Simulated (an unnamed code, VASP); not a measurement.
Two plane-wave programs on Mg2Se

```
Mg Se
1.0
     4.54889    0.00000    0.00000
     0.00000    4.54889    0.00000
     0.00000    0.00000    6.54866
Mg Se
4 2
Direct
  0.00000 0.50000 0.20300
  0.00000 0.50000 0.70300
  0.50000 0.00000 0.29700
  0.50000 0.00000 0.79700
  0.00000 0.00000 0.00000
  0.50000 0.50000 0.50000
```

Alike in both runs: task relaxation of cell and atoms; functional PBE; k mesh 4 × 4 × 4; occupations gaussian, width 0.1 eV; no spin polarisation.

|  | VASP | unnamed code |
| --- | --- | --- |
| version | VASP 6.6.1 | unnamed code |
| potentials or method | VASP PAW PBE potentials, release 64 (Mg, Se) | scalar-relativistic, plane waves, PAW |
| plane-wave cutoff (eV) | 600 | 420 |
| valence electrons in the cell | 20 | 72 |

```tsv
	VASP	unnamed code	unnamed code less VASP
gap on the k mesh at the Fermi level, each at its own relaxed structure (eV)	none	none	-
relaxed volume (Å³/atom)	24.99	27.39	+2.402
relaxed length of the cell vector where the two differ most in proportion (Å)	7.990	11.210	+3.2204
```

A gap of «none» marks a metal or a gap that the smearing closes. One of these differences is far larger than is usual between the two programs; its cause wasn't traced. VASP's potentials hold 20 valence electrons a cell and the unnamed code's 72, so a difference there can come from the potentials and not from the codes.

Run times:

|  | VASP | unnamed code |
| --- | --- | --- |
| wall time | not given | 213 s |
| run on | 1 core | 1 thread |
| processor | Intel Xeon Platinum 8488C (Sapphire Rapids) | Arm Neoverse V1 |
| launch command | `mpirun -np 1 vasp_std > vasp.out` | `dft run input.yaml --threads 1 --pin off --max-ram 2560MiB --backend cpu --events-out ev --progress --plain --runs-dir out` |

Each run was timed once on a shared host, so it is rough. The unnamed code's time covers its whole relaxation, of 25 steps. The unnamed code was a development build. These times show the scale of the cost.
